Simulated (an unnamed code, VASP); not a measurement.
**Two plane-wave programs on LaHf3**

The input INCAR:

```
PREC = Accurate
ENCUT = 600
EDIFF = 1E-6
ISMEAR = 0
SIGMA = 0.1
LREAL = F
LASPH = T
NELM = 100
ALGO = Normal
ISIF = 3
LWAVE = F
LCHARG = F
GGA = PE
IBRION = 2
NSW = 100
EDIFFG = -0.01
```

The input KPOINTS:

```
regular mesh
0
Gamma
  10 10 10
```

File POSCAR:

```
LaHf3
1.0
    4.5892849400      0.0000000000      0.0000000000
    0.0000000000      4.5892849400      0.0000000000
    0.0000000000      0.0000000000      4.5892849400
La Hf
1 3
Direct
    0.0000000000      0.0000000000      0.0000000000
    0.0000000000      0.5000000000      0.5000000000
    0.5000000000      0.5000000000      0.0000000000
    0.5000000000      0.0000000000      0.5000000000
```

Input for the unnamed code:

```yaml
crystal:
  lattice:
    - [4.58928494, 0.0, 0.0]
    - [0.0, 4.58928494, 0.0]
    - [0.0, 0.0, 4.58928494]
  atoms:
    - { symbol: La, position: [0.0, 0.0, 0.0] }
    - { symbol: Hf, position: [0.0, 0.5, 0.5] }
    - { symbol: Hf, position: [0.5, 0.5, 0.0] }
    - { symbol: Hf, position: [0.5, 0.0, 0.5] }
basis:
  ecutwfc: 420
kpoints:
  mp_grid: { grid: [10, 10, 10] }
hamiltonian:
  xc: pbe
scf:
  occupations: { method: gaussian, width: 0.1 }
output:
  forces: true
  stress: true
  eigenvalues: true
relax:
  adjacent_minimum: "off"
  f_tol: 0.01
  max_steps: 80
  cell: { stress_tol: 0.05 }
```

Change from the starting cell: species swapped into the La3Ga type (Pm-3m, No. 221).

Alike in both runs: task relaxation of cell and atoms; functional PBE; k mesh 10 × 10 × 10; occupations gaussian, width 0.1 eV; no spin polarisation.

|  | VASP | unnamed code |
| --- | --- | --- |
| version | VASP 6.6.1 | unnamed code |
| potentials or method | VASP PAW PBE potentials, release 64 (La, Hf_pv) | scalar-relativistic, plane waves, PAW |
| plane-wave cutoff (eV) | 600 | 420 |
| valence electrons in the cell | 41 | 89 |

```tsv
	VASP	unnamed code	unnamed code less VASP
gap on the k mesh at the Fermi level, each at its own relaxed structure (eV)	none	none	-
relaxed volume (Å³/atom)	24.89	24.97	+0.080
relaxed length of the cell vector where the two differ most in proportion (Å)	4.635	4.640	+0.0049
```

A gap of «none» marks a metal or a gap that the smearing closes. VASP's potentials hold 41 valence electrons a cell and the unnamed code's 89, so a difference there can come from the potentials and not from the codes.

Spin-orbit coupling is off throughout.

Cost of the runs:

- unnamed code: 78 s of wall time on 1 thread of an Arm Neoverse V2, started by `dft run input.yaml --threads 1 --pin off --max-ram 2048MiB --backend cpu --events-out ev --progress --plain --runs-dir out`.

Each time is that of a single run on a shared host, so it is rough. The unnamed code's time covers its whole relaxation, of 5 steps. The unnamed code was a development build. These times show the scale of the cost.
